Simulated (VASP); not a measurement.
The system is Ta.

```
Ta
1.0
    -1.65493    1.65493    1.65493
     1.65493   -1.65493    1.65493
     1.65493    1.65493   -1.65493
Ta
1
Direct
  0.00000 0.00000 0.00000
```

Base run:

* Program: VASP 6.6.1
* Functional: PBEsol
* Potentials or basis: VASP PAW PBE potentials, release 64 (Ta_pv)
* Cutoff: 500 eV
* k mesh: 14 × 14 × 14
* Occupations: fermi-dirac, width 0.05 eV
* Spin: no spin polarisation

Its results: band gap on the k mesh zero (an odd number of electrons rules out a gap without spin polarisation); pressure -5.0 GPa.

Problem. The run is repeated on the same cell with these changes: functional from PBEsol to r2SCAN; cutoff from 500 eV to 550 eV. What comes out?

Solution. Band gap on the k mesh zero (an odd number of electrons rules out a gap without spin polarisation); pressure -0.7 GPa.

Caveats: the PAW data sets were made with another functional, which shifts forces and pressure a little; spin-orbit coupling is left out, which moves the levels of the heavy elements; the cell stands under tension (at least some runs).

Wall times: PBEsol single point, 12 s on one MPI rank of Intel Xeon (Emerald Rapids); r2SCAN single point, 93 s on one MPI rank of Intel Xeon 8481C. Launch command: `mpirun -np 1 vasp_std > vasp.out`. This isn't a like-for-like benchmark. The hosts were shared with other jobs.
